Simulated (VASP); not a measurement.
# MgSe (v.bh) (F-43m) in VASP: single point with PBEsol

Aim: the single point of MgSe (v.bh) with PBEsol.

All numbers are computed with VASP 6.6.1; they aren't measurements. Logs are shortened: lines on timing, memory, paths and dates and some standing lists are left out, and cuts for length are marked.

### 1 The cell of the first run

Symmetry: F-43m, No. 216, cubic system. The conventional cell has a = 5.937 Å, b = 5.937 Å, c = 5.937 Å, α = 90.00°, β = 90.00°, γ = 90.00°. Within 3.4 Å of Mg (site symmetry -43m) lie 4 Se at 2.57 Å. Within 3.4 Å of Se (site symmetry -43m) lie 4 Mg at 2.57 Å.

### 2 Single point, PBEsol

INCAR reads:

```
SYSTEM = MgSe
  ALGO = Normal
  EDIFF = 1E-6
  ENCUT = 600
  GGA = PS
  GGA_COMPAT = .FALSE.
  ISIF = 2
  ISMEAR = 0
  LASPH = .TRUE.
  LCHARG = .FALSE.
  LREAL = .FALSE.
  LWAVE = .FALSE.
  NBANDS = 11
  NELM = 120
  PREC = Accurate
  SIGMA = 0.02
```

KPOINTS reads:

```
k-points
0
G
  8 8 8
  0 0 0
```

POSCAR reads:

```
MgSe
1.0
    0.0000000000      2.9684207907      2.9684207907
    2.9684207907      0.0000000000      2.9684207907
    2.9684207907      2.9684207907      0.0000000000
Mg Se
1 1
Direct
    0.0000000000      0.0000000000      0.0000000000
    0.2500000000      0.2500000000      0.2500000000
```

Potentials or basis: VASP PAW PBE potentials, release 64 (Mg, Se).

Command:

```
cat potpaw_PBE.64/Mg/POTCAR potpaw_PBE.64/Se/POTCAR > POTCAR
mpirun -np 1 vasp_std > vasp.out
```

OUTCAR:

```text
SYSTEM = MgSe
   EDIFF = 1E-6
   ENCUT = 600
   GGA = PS
   ISIF = 2
   ISMEAR = 0
   LASPH = .TRUE.
   LREAL = .FALSE.
   NELM = 120
   PREC = Accurate

 ion  position               nearest neighbor table
   1  0.000  0.000  0.000-   2 2.57   2 2.57   2 2.57   2 2.57
   2  0.250  0.250  0.250-   1 2.57   1 2.57   1 2.57   1 2.57

  LATTYP: Found a face centered cubic cell.
 ALAT       =     5.9368415814

  Lattice vectors:

 A1 = (   0.0000000000,   2.9684207907,   2.9684207907)
 A2 = (   2.9684207907,   0.0000000000,   2.9684207907)
 A3 = (   2.9684207907,   2.9684207907,   0.0000000000)

Analysis of symmetry for initial positions (statically):
=====================================================================
 Subroutine PRICEL returns:
 Original cell was already a primitive cell.

 Routine SETGRP: Setting up the symmetry group for a
 face centered cubic supercell.

 Subroutine GETGRP returns: Found 24 space group operations
 (whereof 24 operations were pure point group operations)
 out of a pool of 48 trial point group operations.

The static configuration has the point symmetry T_d .

Analysis of symmetry for dynamics (positions and initial velocities):
=====================================================================
 Subroutine PRICEL returns:
 Original cell was already a primitive cell.

 Routine SETGRP: Setting up the symmetry group for a
 face centered cubic supercell.

 Subroutine GETGRP returns: Found 24 space group operations
 (whereof 24 operations were pure point group operations)
 out of a pool of 48 trial point group operations.

The dynamic configuration has the point symmetry T_d .

 Subroutine INISYM returns: Found 24 space group operations
 (whereof 24 operations are pure point group operations),
 and found     1 'primitive' translations

----------------------------------------------------------------------------------------

                                     Primitive cell

  volume of cell :      52.3126

  direct lattice vectors                    reciprocal lattice vectors
     0.000000000  2.968420791  2.968420791    -0.168439731  0.168439731  0.168439731
     2.968420791  0.000000000  2.968420791     0.168439731 -0.168439731  0.168439731
     2.968420791  2.968420791  0.000000000     0.168439731  0.168439731 -0.168439731

  length of vectors
     4.197980941  4.197980941  4.197980941     0.291746172  0.291746172  0.291746172

  position of ions in fractional coordinates (direct lattice)
     0.000000000  0.000000000  0.000000000
     0.250000000  0.250000000  0.250000000

  ion indices of the primitive-cell ions
   primitive index   ion index
                 1           1
                 2           2

----------------------------------------------------------------------------------------

 KPOINTS: k-points

Automatic generation of k-mesh.
 Grid dimensions read from file:
 generate k-points for:    8    8    8

 Generating k-lattice:

  Cartesian coordinates                     Fractional coordinates (reciprocal lattice)
    -0.021054966  0.021054966  0.021054966     0.125000000  0.000000000  0.000000000
     0.021054966 -0.021054966  0.021054966     0.000000000  0.125000000  0.000000000
     0.021054966  0.021054966 -0.021054966     0.000000000  0.000000000  0.125000000

  Length of vectors
     0.036468272  0.036468272  0.036468272

  Shift w.r.t. Gamma in fractional coordinates (k-lattice)
     0.000000000  0.000000000  0.000000000

 Subroutine IBZKPT returns following result:
 ===========================================

 Found     29 irreducible k-points:

 Following reciprocal coordinates:
            Coordinates               Weight
  0.000000  0.000000  0.000000      1.000000
  0.125000  0.000000  0.000000      8.000000
  0.250000  0.000000  0.000000      8.000000
  0.375000  0.000000  0.000000      8.000000
  0.500000  0.000000  0.000000      4.000000
  0.125000  0.125000  0.000000      6.000000
[... 16 lines left out ...]
  0.500000  0.250000  0.125000     48.000000
 -0.375000  0.250000  0.125000     24.000000
 [... further k-points ...]
   k-points           NKPTS =     29   k-points in BZ     NKDIM =     29   number of bands    NBANDS=     11
   number of dos      NEDOS =    301   number of ions     NIONS =      2
   total plane-waves  NPLWV =  46656
   dimension x,y,z NGX =    36 NGY =   36 NGZ =   36
   dimension x,y,z NGXF=    72 NGYF=   72 NGZF=   72
   ions per type =               1   1
   NGX,Y,Z   is equivalent  to a cutoff of  14.26, 14.26, 14.26 a.u.
   NGXF,Y,Z  is equivalent  to a cutoff of  28.51, 28.51, 28.51 a.u.
 SYSTEM =  MgSe
   PREC   = accura    normal or accurate (medium, high low for compatibility)
   ISTART =      0    job   : 0-new  1-cont  2-samecut
   ICHARG =      2    charge: 1-file 2-atom 10-const
   ISPIN  =      1    spin polarized calculation?
   LNONCOLLINEAR =      F non collinear calculations
   LSORBIT =      F    spin-orbit coupling
   LASPH  =      T    aspherical Exc in radial PAW
   ENCUT  =  600.0 eV  44.10 Ry    6.64 a.u.   8.38  8.38  8.38*2*pi/ulx,y,z
   NELM   =    120;   NELMIN=  2; NELMDL= -5     # of ELM steps
   EDIFF  = 0.1E-05   stopping-criterion for ELM
   LREAL  =      F    real-space projection
   EDIFFG = 0.1E-04   stopping-criterion for IOM
   NSW    =      0    number of steps for IOM
   IBRION =     -1    ionic relax: 0-MD 1-quasi-New 2-CG
   NFREE  =      0    steps in history (QN), initial steepest desc. (CG)
   ISIF   =      2    stress and relaxation
   ISYM   =      2    0-nonsym 1-usesym 2-fastsym
   POTIM  = 0.5000    time-step for ionic-motion
   TEBEG  =    0.0;   TEEND  =   0.0 temperature during run
   PSTRESS=    0.0 pullay stress
   NELECT =       8.0000    total number of electrons
   NUPDOWN=      -1.0000    fix difference up-down
   EMIN   =  10.00;   EMAX   =-10.00  energy-range for DOS
   EFERMI =   0.00;   METHOD = LEGACY
   ISMEAR =     0;   SIGMA  =   0.02  broadening in eV -4-tet -1-fermi 0-gaus
   EFERMI_NEDOS =   21; number of points for ismear=-14 and -15
   IALGO  =     38    algorithm
   IMIX   =      4    mixing-type and parameters
     AMIX     =   0.40;   BMIX     =  1.00
     AMIX_MAG =   1.60;   BMIX_MAG =  1.00
  volume/ion in A,a.u.               =      26.16       176.51
  Fermi-wavevector in a.u.,A,eV,Ry     =   0.875459  1.654378 10.427903  0.766429
  Thomas-Fermi vector in A             =   1.995133
   LORBIT       =      0    0 simple, 1 ext, 2 COOP (PROOUT), +10 PAW based schemes
   GGA     = PS    functional components
   LHFCALC =     F    Hartree Fock is set to
   AEXX    =    0.0000 exact exchange contribution
   IVDW    =     0    specifies the selected vdW correction
   LEPSILON=     F    determine dielectric tensor
   LRPA    =     F    only Hartree local field effects (RPA)
 non-spin polarized calculation
 Gauss-broadening in eV      SIGMA  =   0.02
  energy-cutoff  :      600.00
  volume of cell :       52.31
 maximum number of plane-waves:      1807
 NGX is ok and might be reduce to    36
   NGX = 17   NGY = 17   NGZ = 17

 number of electron       8.0000000 magnetization

 Free energy of the ion-electron system (eV)
  ---------------------------------------------------
  ext. energy  EPLUGINS =         0.00000000
  ---------------------------------------------------
  free energy    TOTEN  =        -8.00604602 eV

  energy without entropy =       -8.00604602  energy(sigma->0) =       -8.00604602

 E-fermi :   0.7134     XC(G=0):  -8.3733

 val. band max:        0.6100171687   @ k =   0.0000   0.0000   0.0000
 cond. band min:       3.1325349993   @ k =   0.0000   0.0000   0.0000
 fundamental gap:      2.5225178306
 Fermi energy:         0.7133739395

 k-point     1 :       0.0000    0.0000    0.0000
  band No.  band energies     occupation
      1     -11.0302      2.00000
      2       0.6100      2.00000
      3       0.6100      2.00000
      4       0.6100      2.00000
      5       3.1325      0.00000
      6       7.6794      0.00000
      7       7.6794      0.00000
      8       7.6794      0.00000
      9      10.8691      0.00000
     10      10.8691      0.00000
     11      12.1810      0.00000

 k-point     2 :       0.1250    0.0000    0.0000
  band No.  band energies     occupation
      1     -10.9562      2.00000
      2      -0.1859      2.00000
      3       0.5488      2.00000
      4       0.5488      2.00000
      5       3.8902      0.00000
      6       7.5072      0.00000
      7       7.8552      0.00000
      8       7.8552      0.00000
      9      10.3052      0.00000
     10      10.3052      0.00000
     11      12.1440      0.00000

 k-point     3 :       0.2500    0.0000    0.0000
  band No.  band energies     occupation
      1     -10.7659      2.00000
      2      -1.4040      2.00000
      3       0.4119      2.00000
      4       0.4119      2.00000
      5       4.6992      0.00000
      6       7.7042      0.00000
      7       7.9311      0.00000
      8       7.9311      0.00000
      9      10.2832      0.00000
     10      10.2832      0.00000
     11      11.3350      0.00000

 k-point     4 :       0.3750    0.0000    0.0000
  band No.  band energies     occupation
      1     -10.5562      2.00000
      2      -2.3149      2.00000
      3       0.2878      2.00000
      4       0.2878      2.00000
      5       4.8001      0.00000
      6       7.6272      0.00000
      7       7.6272      0.00000
      8       8.4129      0.00000
      9      11.3693      0.00000
     10      11.5391      0.00000
     11      11.5391      0.00000

 k-point     5 :       0.5000    0.0000    0.0000
  band No.  band energies     occupation
      1     -10.4623      2.00000
      2      -2.6523      2.00000
      3       0.2396      2.00000
      4       0.2396      2.00000
      5       4.7552      0.00000
      6       7.4725      0.00000
      7       7.4725      0.00000
      8       8.6386      0.00000
      9      12.0752      0.00000
     10      13.3890      0.00000
     11      13.3890      0.00000
[... 211 lines left out ...]
 k-point    21 :       0.5000    0.5000    0.0000
  band No.  band energies     occupation
      1     -10.2773      2.00000
      2      -2.3671      2.00000
      3      -0.5169      2.00000
      4      -0.5169      2.00000
      5       3.8944      0.00000
      6       5.4289      0.00000
      7      11.2480      0.00000
      8      11.8139      0.00000
      9      11.8139      0.00000
     10      14.2004      0.00000
     11      14.2004      0.00000

 k-point    22 :       0.3750    0.2500    0.1250
  band No.  band energies     occupation
      1     -10.6192      2.00000
      2      -1.6204      2.00000
      3      -0.3195      2.00000
      4       0.1836      2.00000
      5       5.6171      0.00000
      6       6.6410      0.00000
      7       7.4775      0.00000
      8       8.9724      0.00000
      9       9.6200      0.00000
     10      12.1806      0.00000
     11      13.7716      0.00000

 k-point    23 :       0.5000    0.2500    0.1250
  band No.  band energies     occupation
      1     -10.4457      2.00000
      2      -2.1100      2.00000
      3      -0.6936      2.00000
      4      -0.0083      2.00000
      5       5.8916      0.00000
      6       6.5793      0.00000
      7       7.7879      0.00000
      8       8.9197      0.00000
      9      10.6697      0.00000
     10      12.7555      0.00000
     11      13.6999      0.00000

 k-point    24 :      -0.3750    0.2500    0.1250
  band No.  band energies     occupation
      1     -10.3694      2.00000
      2      -2.3166      2.00000
      3      -0.8065      2.00000
      4      -0.1093      2.00000
      5       5.9562      0.00000
      6       6.3334      0.00000
      7       8.6523      0.00000
      8       8.8736      0.00000
      9      10.8106      0.00000
     10      12.4276      0.00000
     11      14.0035      0.00000

 [... further k-points ...]
[... 5 lines left out ...]
  --------------------------------------------------------------------------------------
  -------------------------------------------------------------------------------------
  Total        0.0011122      0.0011122      0.0011122      0.0000000      0.0000000      0.0000000
  in kB        0.0340619      0.0340619      0.0340619      0.0000000      0.0000000      0.0000000
  external PRESSURE =       0.0340619 kB  Pullay stress =       0.0000000 kB

 VOLUME and BASIS-vectors are now :
 -----------------------------------------------------------------------------
  energy-cutoff  :      600.00
  volume of cell :       52.31
      direct lattice vectors                 reciprocal lattice vectors
     0.000000000  2.968420791  2.968420791    -0.168439731  0.168439731  0.168439731
     2.968420791  0.000000000  2.968420791     0.168439731 -0.168439731  0.168439731
     2.968420791  2.968420791  0.000000000     0.168439731  0.168439731 -0.168439731

 POSITION                                       TOTAL-FORCE (eV/Angst)
 -----------------------------------------------------------------------------------
      0.00000      0.00000      0.00000         0.000000      0.000000      0.000000
      1.48421      1.48421      1.48421        -0.000000     -0.000000     -0.000000
 -----------------------------------------------------------------------------------
    total drift:                                0.000000      0.000000      0.000000

  FREE ENERGIE OF THE ION-ELECTRON SYSTEM (eV)
  ---------------------------------------------------
  free  energy   TOTEN  =        -8.0060460226 eV

  energy  without entropy=       -8.0060460226  energy(sigma->0) =       -8.00604602
```

Wall time 24 s (1 thread of Intel Xeon 6975P-C, shared host); peak memory 0.21 GiB.

What came out:

```
Free energy            : -8.0060 eV
Pressure               : 0.0 GPa
Band gap on the k mesh : 2.52 eV, direct
```

Levels at points of the mesh, in eV from the valence-band top:
| k point | band 1 | band 2 | band 3 | band 4 | band 5 | band 6 | band 7 | band 8 | band 9 |
| --- | --- | --- | --- | --- | --- | --- | --- | --- | --- |
| (0.00, 0.00, 0.00) | -11.64 | 0.00 | 0.00 | 0.00 | 2.52 | 7.07 | 7.07 | 7.07 | 10.26 |
| (0.50, 0.00, 0.00) | -11.07 | -3.26 | -0.37 | -0.37 | 4.15 | 6.86 | 6.86 | 8.03 | 11.47 |
| (0.50, 0.50, 0.00) | -10.89 | -2.98 | -1.13 | -1.13 | 3.28 | 4.82 | 10.64 | 11.20 | 11.20 |

Caveat: the PAW data sets were made with another functional, which shifts forces and pressure a little. A hybrid or GW would open this gap; PBEsol tends to underestimate it.
